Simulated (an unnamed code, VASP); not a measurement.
**CsCl: VASP beside the unnamed code**

```
Cs Cl
1.0
     0.00000    3.53765    3.53765
     3.53765    0.00000    3.53765
     3.53765    3.53765    0.00000
Cs Cl
1 1
Direct
  0.00000 0.00000 0.00000
  0.50000 0.50000 0.50000
```

Alike in both runs: functional PBE; k mesh 6 × 6 × 6; occupations gaussian, width 0.02 eV; no spin polarisation.

The unnamed code relaxed the structure, and its values are those at the end. VASP's run is a single point on that final structure, the one shown.

```csv
,VASP,unnamed code
version,VASP 6.6.1,unnamed code
potentials or method,"VASP PAW PBE potentials, release 64 (Cs_sv, Cl)","scalar-relativistic, plane waves, PAW"
plane-wave cutoff (eV),500,420
valence electrons in the cell,16,16
```

The unnamed code gave:

| Property | Result |
| --- | --- |
| gap on the k mesh at the Fermi level (eV) | 4.84 |
| least direct gap on the mesh (eV) | 4.85 |
| pressure (GPa) | 0.0 |

Task: Which values does VASP return?

Result: gap on the k mesh at the Fermi level (eV): 4.83; least direct gap on the mesh (eV): 4.84; pressure (GPa): 0.0.

Neither program's run includes spin-orbit coupling.

How long it took:

- unnamed code: 13 s of wall time on 1 thread of an Intel Xeon at 2.5 GHz (Skylake/Cascade Lake), started by `dft run input.yaml --threads 1 --pin off --max-ram 2560MiB --backend cpu --events-out ev --progress --plain --runs-dir out`.

Each time is that of a single run on a host shared with other jobs, which can slow it. The unnamed code's time covers its whole relaxation, of 4 steps. The unnamed code was a development build.
